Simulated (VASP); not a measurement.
The system is Ni.

```
Ni
1.0
     0.00000    1.71044    1.71044
     1.71044    0.00000    1.71044
     1.71044    1.71044    0.00000
Ni
1
Cartesian
  0.0000 0.0000 0.0000
```

Base run:

```yaml
Program: VASP 6.6.1
Functional: LDA
Potentials_or_basis: VASP PAW LDA potentials, release 64 (Ni)
Cutoff: 600 eV
k_mesh: 16 × 16 × 16
Occupations: methfessel-paxton, width 0.6 eV
Spin: no spin polarisation
```

Its results: band gap on the k mesh zero (band 5 reaches 10.32 eV, above the bottom of band 6 at 9.23 eV); pressure -0.5 GPa.

Problem. After a change of settings the same cell gave: band gap on the k mesh zero (band 5 reaches 10.32 eV, above the bottom of band 6 at 9.24 eV); pressure 0.1 GPa. Which change was it?
A. k mesh from 16 × 16 × 16 to 3 × 3 × 3; occupations from methfessel-paxton, width 0.6 eV to fermi-dirac, width 0.1 eV
B. cutoff from 600 eV to 520 eV; occupations from methfessel-paxton, width 0.6 eV to fermi-dirac, width 0.1 eV
C. k mesh from 16 × 16 × 16 to 6 × 6 × 6; occupations from methfessel-paxton, width 0.6 eV to fermi-dirac, width 0.1 eV
D. occupations from methfessel-paxton, width 0.6 eV to fermi-dirac, width 0.6 eV

Solution. B.

Caveats: the run has no spin polarisation.

Timing: 15 timed runs behind this (LDA single point) took 3.1 to 29 s of wall time each (median 15 s), on one MPI rank of Intel Xeon 6975P-C or Intel Xeon 8259CL. Launch command: `mpirun -np 1 vasp_std > vasp.out`. The hosts were shared with other jobs, which can slow a run.
